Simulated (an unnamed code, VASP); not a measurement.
## TaN: VASP beside the unnamed code

The input INCAR:

```
PREC = Accurate
ENCUT = 1330
EDIFF = 1E-6
ISMEAR = 0
SIGMA = 0.15
LREAL = F
LASPH = T
NELM = 120
ALGO = Normal
ISIF = 2
LWAVE = F
LCHARG = T
LELF = T
LVHAR = T
NBANDS = 16
GGA_COMPAT = F
```

The input KPOINTS:

```
Automatic mesh
0
Gamma
  18 18 18
```

The input POSCAR:

```
TaN
1.0
    0.0000000000      2.1742693740      2.1742693740
    2.1742693740      0.0000000000      2.1742693740
    2.1742693740      2.1742693740      0.0000000000
Ta N
1 1
Direct
    0.5000000000      0.5000000000      0.5000000000
    0.0000000000      0.0000000000      0.0000000000
```

Input for the unnamed code:

```yaml
crystal:
  lattice:
    - [0.0, 2.174269374, 2.174269374]
    - [2.174269374, 0.0, 2.174269374]
    - [2.174269374, 2.174269374, 0.0]
  atoms:
    - { symbol: Ta, position: [0.5, 0.5, 0.5] }
    - { symbol: "N", position: [0.0, 0.0, 0.0] }
basis:
  ecutwfc: 520.0
kpoints:
  mp_grid: { grid: [18, 18, 18] }
hamiltonian:
  xc: lda
scf:
  occupations: { method: gaussian, width: 0.15 }
output:
  forces: true
  stress: true
  eigenvalues: true
  write_density: true
  write_potential: true
  elf: true
  volumetric_format: npy
```

Alike in both runs: task single point; functional LDA; k mesh 18 × 18 × 18; occupations gaussian, width 0.15 eV; no spin polarisation.

```csv
,VASP,unnamed code
version,VASP 6.6.1,unnamed code
potentials or method,"VASP PAW LDA potentials, release 64 (Ta_sv_GW, N_h)","scalar-relativistic, plane waves, PAW"
plane-wave cutoff (eV),1330,520
valence electrons in the cell,18,18
```

|  | VASP | unnamed code | unnamed code less VASP |
| --- | --- | --- | --- |
| gap on the k mesh at the Fermi level (eV) | none | none | - |
| pressure (GPa) | 1.1 | -0.1 | -1.16 |

LDA's correlation is that of Perdew and Zunger in VASP and of Perdew and Wang (1992) in the unnamed code. A gap of «none» marks a metal or a gap that the smearing closes.

Spin-orbit coupling is off throughout.

Run times:

- unnamed code: 3.1 s of wall time on 1 thread of an Intel Xeon 6975P-C (Granite Rapids), started by `dft run input.yaml --threads 1 --pin off --max-ram 2048MiB --backend cpu --events-out ev --progress --plain --runs-dir out`.

Each run was timed once on a shared host, so it is rough. A run may also have computed things that aren't shown. The unnamed code was a development build. These times show the scale of the cost.
